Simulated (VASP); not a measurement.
# Bi (Im-3m) in VASP: a series of runs

The runs below take Bi through single point, relaxation of cell and atoms, with PBEsol.

All numbers are computed with VASP 6.6.1; they aren't measurements. Logs are shortened: lines on timing, memory, paths and dates and some standing lists are left out, and cuts for length are marked.

## Step 1: The cell of the first run

Symmetry: Im-3m, No. 229, cubic system. Conventional cell: a = 3.656 Å, b = 3.656 Å, c = 3.656 Å, α = 90.00°, β = 90.00°, γ = 90.00°. Within 4.2 Å of Bi (site symmetry m-3m) lie 14 Bi at 3.17 to 3.66 Å.

This isn't the form of Bi at room conditions, which is rhombohedral.

## Step 2: Single point, PBEsol

File INCAR:

```
  PREC = Accurate
  ENCUT = 500
  EDIFF = 1E-6
  ISMEAR = 0
  SIGMA = 0.1
  LREAL = F
  LASPH = T
  NELM = 120
  ALGO = Normal
  ISIF = 2
  LWAVE = F
  LCHARG = T
  GGA = PS
  LELF = T
  LVHAR = T
  NBANDS = 14
  GGA_COMPAT = F
```

File KPOINTS:

```
Automatic mesh
0
Gamma
  16 16 16
```

File POSCAR:

```
Bi
1.0
   -1.8278461626      1.8278461626      1.8278461626
    1.8278461626     -1.8278461626      1.8278461626
    1.8278461626      1.8278461626     -1.8278461626
Bi
1
Direct
    0.0000000000      0.0000000000      0.0000000000
```

Potentials or basis: VASP PAW PBE potentials, release 64 (Bi_d).

On the command line:

```
$ cat potpaw_PBE.64/Bi_d/POTCAR > POTCAR
$ mpirun -np 1 vasp_std > vasp.out
```

OUTCAR:

```text
PREC = Accurate
   ENCUT = 500
   EDIFF = 1E-6
   ISMEAR = 0
   LREAL = F
   LASPH = T
   NELM = 120
   ISIF = 2
   GGA = PS

 ion  position               nearest neighbor table
   1  0.000  0.000  0.000-

  LATTYP: Found a body centered cubic cell.
 ALAT       =     3.6556923252

  Lattice vectors:

 A1 = (  -1.8278461626,   1.8278461626,   1.8278461626)
 A2 = (   1.8278461626,  -1.8278461626,   1.8278461626)
 A3 = (   1.8278461626,   1.8278461626,  -1.8278461626)

Analysis of symmetry for initial positions (statically):
=====================================================================
 Subroutine PRICEL returns:
 Original cell was already a primitive cell.

 Routine SETGRP: Setting up the symmetry group for a
 body centered cubic supercell.

 Subroutine GETGRP returns: Found 48 space group operations
 (whereof 48 operations were pure point group operations)
 out of a pool of 48 trial point group operations.

The static configuration has the point symmetry O_h .

Analysis of symmetry for dynamics (positions and initial velocities):
=====================================================================
 Subroutine PRICEL returns:
 Original cell was already a primitive cell.

 Routine SETGRP: Setting up the symmetry group for a
 body centered cubic supercell.

 Subroutine GETGRP returns: Found 48 space group operations
 (whereof 48 operations were pure point group operations)
 out of a pool of 48 trial point group operations.

The dynamic configuration has the point symmetry O_h .

 Subroutine INISYM returns: Found 48 space group operations
 (whereof 48 operations are pure point group operations),
 and found     1 'primitive' translations

----------------------------------------------------------------------------------------

                                     Primitive cell

  volume of cell :      24.4275

  direct lattice vectors                    reciprocal lattice vectors
    -1.827846163  1.827846163  1.827846163     0.000000000  0.273545997  0.273545997
     1.827846163 -1.827846163  1.827846163     0.273545997  0.000000000  0.273545997
     1.827846163  1.827846163 -1.827846163     0.273545997  0.273545997  0.000000000

  length of vectors
     3.165922422  3.165922422  3.165922422     0.386852458  0.386852458  0.386852458

  position of ions in fractional coordinates (direct lattice)
     0.000000000  0.000000000  0.000000000

  ion indices of the primitive-cell ions
   primitive index   ion index
                 1           1

----------------------------------------------------------------------------------------

 KPOINTS: Automatic mesh

Automatic generation of k-mesh.
 Grid dimensions read from file:
 generate k-points for:   16   16   16

 Generating k-lattice:

  Cartesian coordinates                     Fractional coordinates (reciprocal lattice)
     0.000000000  0.017096625  0.017096625     0.062500000  0.000000000  0.000000000
     0.017096625  0.000000000  0.017096625     0.000000000  0.062500000  0.000000000
     0.017096625  0.017096625  0.000000000     0.000000000  0.000000000  0.062500000

  Length of vectors
     0.024178279  0.024178279  0.024178279

  Shift w.r.t. Gamma in fractional coordinates (k-lattice)
     0.000000000  0.000000000  0.000000000

 Subroutine IBZKPT returns following result:
 ===========================================

 Found    145 irreducible k-points:

 Following reciprocal coordinates:
            Coordinates               Weight
  0.000000  0.000000  0.000000      1.000000
  0.062500  0.000000  0.000000     12.000000
  0.125000  0.000000  0.000000     12.000000
  0.187500  0.000000  0.000000     12.000000
  0.250000  0.000000  0.000000     12.000000
  0.312500  0.000000  0.000000     12.000000
[... 16 lines left out ...]
  0.187500  0.187500  0.000000     24.000000
  0.250000  0.187500  0.000000     48.000000
 [... further k-points ...]
   k-points           NKPTS =    145   k-points in BZ     NKDIM =    145   number of bands    NBANDS=     14
   number of dos      NEDOS =    301   number of ions     NIONS =      1
   total plane-waves  NPLWV =  13824
   dimension x,y,z NGX =    24 NGY =   24 NGZ =   24
   dimension x,y,z NGXF=    48 NGYF=   48 NGZF=   48
   ions per type =               1
   NGX,Y,Z   is equivalent  to a cutoff of  12.60, 12.60, 12.60 a.u.
   NGXF,Y,Z  is equivalent  to a cutoff of  25.21, 25.21, 25.21 a.u.
 SYSTEM =  unknown system
   PREC   = accura    normal or accurate (medium, high low for compatibility)
   ISTART =      0    job   : 0-new  1-cont  2-samecut
   ICHARG =      2    charge: 1-file 2-atom 10-const
   ISPIN  =      1    spin polarized calculation?
   LNONCOLLINEAR =      F non collinear calculations
   LSORBIT =      F    spin-orbit coupling
   LASPH  =      T    aspherical Exc in radial PAW
   ENCUT  =  500.0 eV  36.75 Ry    6.06 a.u.   5.77  5.77  5.77*2*pi/ulx,y,z
   NELM   =    120;   NELMIN=  2; NELMDL= -5     # of ELM steps
   EDIFF  = 0.1E-05   stopping-criterion for ELM
   LREAL  =      F    real-space projection
   EDIFFG = 0.1E-04   stopping-criterion for IOM
   NSW    =      0    number of steps for IOM
   IBRION =     -1    ionic relax: 0-MD 1-quasi-New 2-CG
   NFREE  =      0    steps in history (QN), initial steepest desc. (CG)
   ISIF   =      2    stress and relaxation
   ISYM   =      2    0-nonsym 1-usesym 2-fastsym
   POTIM  = 0.5000    time-step for ionic-motion
   TEBEG  =    0.0;   TEEND  =   0.0 temperature during run
   PSTRESS=    0.0 pullay stress
   NELECT =      15.0000    total number of electrons
   NUPDOWN=      -1.0000    fix difference up-down
   EMIN   =  10.00;   EMAX   =-10.00  energy-range for DOS
   EFERMI =   0.00;   METHOD = LEGACY
   ISMEAR =     0;   SIGMA  =   0.10  broadening in eV -4-tet -1-fermi 0-gaus
   EFERMI_NEDOS =   21; number of points for ismear=-14 and -15
   IALGO  =     38    algorithm
   IMIX   =      4    mixing-type and parameters
     AMIX     =   0.40;   BMIX     =  1.00
     AMIX_MAG =   1.60;   BMIX_MAG =  1.00
  volume/ion in A,a.u.               =      24.43       164.84
  Fermi-wavevector in a.u.,A,eV,Ry     =   1.391486  2.629528 26.344066  1.936234
  Thomas-Fermi vector in A             =   2.515321
   LORBIT       =      0    0 simple, 1 ext, 2 COOP (PROOUT), +10 PAW based schemes
   GGA     = PS    functional components
   LHFCALC =     F    Hartree Fock is set to
   AEXX    =    0.0000 exact exchange contribution
   IVDW    =     0    specifies the selected vdW correction
   LEPSILON=     F    determine dielectric tensor
   LRPA    =     F    only Hartree local field effects (RPA)
 non-spin polarized calculation
 Gauss-broadening in eV      SIGMA  =   0.10
  energy-cutoff  :      500.00
  volume of cell :       24.43
 maximum number of plane-waves:       637
   NGX = 11   NGY = 11   NGZ = 11

 number of electron      15.0000007 magnetization

 Free energy of the ion-electron system (eV)
  ---------------------------------------------------
  ext. energy  EPLUGINS =         0.00000000
  ---------------------------------------------------
  free energy    TOTEN  =        -3.93377078 eV

  energy without entropy =       -3.93063127  energy(sigma->0) =       -3.93220103

 E-fermi :  11.0661     XC(G=0): -11.6469

 val. band max:       11.0603904138   @ k =   0.3125   0.1875   0.1250
 cond. band min:      11.0739942430   @ k =   0.3125   0.1250   0.0625
 fundamental gap:      0.0136038292
 Fermi energy:        11.0661294236

 k-point     1 :       0.0000    0.0000    0.0000
  band No.  band energies     occupation
      1     -12.1150      2.00000
      2     -12.1150      2.00000
      3     -12.1150      2.00000
      4     -11.8351      2.00000
      5     -11.8351      2.00000
      6      -4.3847      2.00000
      7      18.2484      0.00000
      8      18.2484      0.00000
      9      18.2484      0.00000
     10      21.5482      0.00000
     11      21.5482      0.00000
     12      21.5482      0.00000
     13      23.8782      0.00000
     14      24.5958      0.00000

 k-point     2 :       0.0625    0.0000    0.0000
  band No.  band energies     occupation
      1     -12.1187      2.00000
      2     -12.1100      2.00000
      3     -12.0984      2.00000
      4     -11.8393      2.00000
      5     -11.8355      2.00000
      6      -4.2906      2.00000
      7      17.2482      0.00000
      8      17.9011      0.00000
      9      18.1089      0.00000
     10      21.0161      0.00000
     11      21.3603      0.00000
     12      21.4748      0.00000
     13      24.3213      0.00000
     14      24.9261      0.00000

 k-point     3 :       0.1250    0.0000    0.0000
  band No.  band energies     occupation
      1     -12.1291      2.00000
      2     -12.0970      2.00000
      3     -12.0507      2.00000
      4     -11.8504      2.00000
      5     -11.8367      2.00000
      6      -4.0082      2.00000
      7      15.1662      0.00000
      8      17.0747      0.00000
      9      17.7000      0.00000
     10      20.2418      0.00000
     11      20.9537      0.00000
     12      21.4840      0.00000
     13      24.6165      0.00000
     14      25.7566      0.00000

 k-point     4 :       0.1875    0.0000    0.0000
  band No.  band energies     occupation
      1     -12.1448      2.00000
      2     -12.0818      2.00000
      3     -11.9784      2.00000
      4     -11.8639      2.00000
      5     -11.8386      2.00000
      6      -3.5379      2.00000
      7      12.8610      0.00000
      8      16.0918      0.00000
      9      17.1127      0.00000
     10      19.5679      0.00000
     11      20.5195      0.00000
     12      21.7844      0.00000
     13      24.7767      0.00000
     14      26.8883      0.00000

 k-point     5 :       0.2500    0.0000    0.0000
  band No.  band energies     occupation
      1     -12.1631      2.00000
      2     -12.0727      2.00000
      3     -11.8918      2.00000
      4     -11.8728      2.00000
      5     -11.8406      2.00000
      6      -2.8843      2.00000
      7      10.6007      2.00000
      8      15.1440      0.00000
      9      16.4904      0.00000
     10      19.0297      0.00000
     11      20.1375      0.00000
[... 276 lines left out ...]
 k-point    22 :       0.4375    0.1250    0.0000
  band No.  band energies     occupation
      1     -12.1844      2.00000
      2     -12.0727      2.00000
      3     -11.8584      2.00000
      4     -11.8536      2.00000
      5     -11.6880      2.00000
      6       0.4383      2.00000
      7       4.7991      2.00000
      8      11.3644      0.00002
      9      14.4000      0.00000
     10      19.2509      0.00000
     11      21.7654      0.00000
     12      24.3773      0.00000
     13      24.8041      0.00000
     14      31.0364      0.00000

 k-point    23 :       0.1875    0.1875    0.0000
  band No.  band energies     occupation
      1     -12.1479      2.00000
      2     -12.0617      2.00000
      3     -11.8844      2.00000
      4     -11.8579      2.00000
      5     -11.8091      2.00000
      6      -1.8868      2.00000
      7       9.1060      2.00000
      8      11.9057      0.00000
      9      15.1451      0.00000
     10      20.5357      0.00000
     11      20.8919      0.00000
     12      23.8251      0.00000
     13      25.6069      0.00000
     14      27.0857      0.00000

 k-point    24 :       0.2500    0.1875    0.0000
  band No.  band energies     occupation
      1     -12.1548      2.00000
      2     -12.0461      2.00000
      3     -11.8791      2.00000
      4     -11.8629      2.00000
      5     -11.7670      2.00000
      6      -1.0347      2.00000
      7       7.6708      2.00000
      8      10.8122      1.99967
      9      14.6761      0.00000
     10      20.3336      0.00000
     11      21.4944      0.00000
     12      24.1476      0.00000
     13      26.5415      0.00000
     14      26.8326      0.00000

 [... further k-points ...]

------------------------ aborting loop because EDIFF is reached ----------------------------------------

  FORCE on cell =-STRESS in cart. coord.  units (eV):
  Direction    XX          YY          ZZ          XY          YZ          ZX
  --------------------------------------------------------------------------------------
  -------------------------------------------------------------------------------------
  Total        3.0653272      3.0653272      3.0653272     -0.0000000      0.0000000     -0.0000000
  in kB      201.0520481    201.0520481    201.0520481     -0.0000000      0.0000000     -0.0000000
  external PRESSURE =     201.0520481 kB  Pullay stress =       0.0000000 kB

 VOLUME and BASIS-vectors are now :
 -----------------------------------------------------------------------------
  energy-cutoff  :      500.00
  volume of cell :       24.43
      direct lattice vectors                 reciprocal lattice vectors
    -1.827846163  1.827846163  1.827846163     0.000000000  0.273545997  0.273545997
     1.827846163 -1.827846163  1.827846163     0.273545997  0.000000000  0.273545997
     1.827846163  1.827846163 -1.827846163     0.273545997  0.273545997  0.000000000

 POSITION                                       TOTAL-FORCE (eV/Angst)
 -----------------------------------------------------------------------------------
      0.00000      0.00000      0.00000        -0.000000     -0.000000     -0.000000
 -----------------------------------------------------------------------------------
    total drift:                                0.000000      0.000000     -0.000000

  FREE ENERGIE OF THE ION-ELECTRON SYSTEM (eV)
  ---------------------------------------------------
  free  energy   TOTEN  =        -3.9337707838 eV

  energy  without entropy=       -3.9306312710  energy(sigma->0) =       -3.93220103
```

Wall time 16 s (1 thread of Intel Xeon (Emerald Rapids), shared host); peak memory 0.16 GiB.

What came out:

| Property | Result |
| --- | --- |
| Free energy | -3.9338 eV |
| Pressure | 20.1 GPa |
| Band gap on the k mesh | zero (an odd number of electrons rules out a gap without spin polarisation) |

Caveat: the cell stands under pressure; the PAW data sets were made with another functional, which shifts forces and pressure a little; spin-orbit coupling is left out, which moves the levels of the heavy elements.

## Step 3: Relaxation of cell and atoms, PBEsol, target pressure 20.2 GPa, at which the enthalpy is minimised

This run uses another cell than the first one, of 24.71 Å³/atom.

File INCAR:

```
PREC = Accurate
ENCUT = 500
EDIFF = 1E-7
ISMEAR = 0
SIGMA = 0.1
LREAL = False
LASPH = True
NELM = 120
ALGO = Normal
ISIF = 3
LWAVE = False
LCHARG = False
GGA = PS
IBRION = 2
NSW = 50
EDIFFG = -0.003
PSTRESS = 202.0
GGA_COMPAT = False
NELMIN = 4
```

File KPOINTS:

```
regular mesh
0
Gamma
  16 16 16
```

File POSCAR:

```
Bi
1.0
   -1.8349772891      1.8349772891      1.8349772891
    1.8349772891     -1.8349772891      1.8349772891
    1.8349772891      1.8349772891     -1.8349772891
Bi
1
Direct
    0.0000000000      0.0000000000      0.0000000000
```

Potentials or basis: VASP PAW PBE potentials, release 64 (Bi_d).

On the command line:

```
$ cat potpaw_PBE.64/Bi_d/POTCAR > POTCAR
$ mpirun -np 1 vasp_std > vasp.out
```

Wall time 30 s (1 thread of Intel Xeon 8481C, shared host); peak memory 0.17 GiB.

It converged, with:

```
Free energy                                                : -3.9324 eV
Relaxed volume                                             : 24.42 Å³/atom
Relaxed cell                                               : a = 3.165 Å, b = 3.165 Å, c = 3.165 Å, α = 109.47°, β = 109.47°, γ = 109.47°
Space group after relaxing (to 0.1 Å)                      : Im-3m (No. 229)
Energy change on relaxing (the run minimises the enthalpy) : +36.1 meV/atom
Ionic steps                                                : 3
Pressure after relaxing                                    : 20.2 GPa
Band gap on the k mesh                                     : zero (an odd number of electrons rules out a gap without spin polarisation)
```

Step by step:
| step | energy change (eV) | largest force (eV/Å) | pressure (GPa) | volume (Å³) |
| --- | --- | --- | --- | --- |
| 1 | 0.0000 | 0.0000 | 18.44 | 24.71 |
| 2 | 0.1272 | 0.0000 | 24.33 | 23.76 |
| 3 | 0.0361 | 0.0000 | 20.18 | 24.42 |

Final structure:
```
CELL_PARAMETERS angstrom
-1.82754 1.82754 1.82754
1.82754 -1.82754 1.82754
1.82754 1.82754 -1.82754
ATOMIC_POSITIONS crystal
Bi 0.00000 0.00000 0.00000
```

Levels at points of the mesh, in eV from the Fermi level:
| k point | band 3 | band 4 | band 5 | band 6 | band 7 | band 8 | band 9 | band 10 | band 11 |
| --- | --- | --- | --- | --- | --- | --- | --- | --- | --- |
| (0.00, 0.00, 0.00) | -23.18 | -22.90 | -22.90 | -15.46 | 7.19 | 7.19 | 7.19 | 10.48 | 10.48 |
| (0.50, 0.00, 0.00) | -22.92 | -22.91 | -22.72 | -10.80 | -6.61 | 2.14 | 4.10 | 7.08 | 8.38 |
| (0.50, 0.50, 0.50) | -22.77 | -22.77 | -22.77 | -7.39 | -2.36 | -2.36 | -2.36 | 3.39 | 3.39 |

Caveat: the cell is relaxed towards a set pressure, so the run minimises the enthalpy, not the energy; the PAW data sets were made with another functional, which shifts forces and pressure a little; spin-orbit coupling is left out, which moves the levels of the heavy elements.
